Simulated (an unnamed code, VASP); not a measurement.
**TiC in VASP and in the unnamed code**

```xyz
2
Lattice="0.0000 2.1593 2.1593 2.1593 0.0000 2.1593 2.1593 2.1593 0.0000" Properties=species:S:1:pos:R:3 pbc="T T T"
Ti    0.0000    0.0000    0.0000
C     2.1593    2.1593    2.1593
```

Alike in both runs: task single point; functional PBEsol; dispersion D3(BJ); k mesh 11 × 11 × 11; no spin polarisation.

|  | VASP | unnamed code |
| --- | --- | --- |
| version | VASP 6.6.1 | unnamed code |
| potentials or method | VASP PAW PBE potentials, release 64 (Ti_sv, C), cutoff 600 eV | plane waves, PAW |
| occupations | fermi-dirac, width 0.1 eV | fermi-dirac |
| valence electrons in the cell | 16 | 16 |

|  | VASP | unnamed code | unnamed code less VASP |
| --- | --- | --- | --- |
| pressure (GPa) | -11.0 | -11.2 | -0.18 |

VASP's potentials were made for PBE, not for PBEsol.
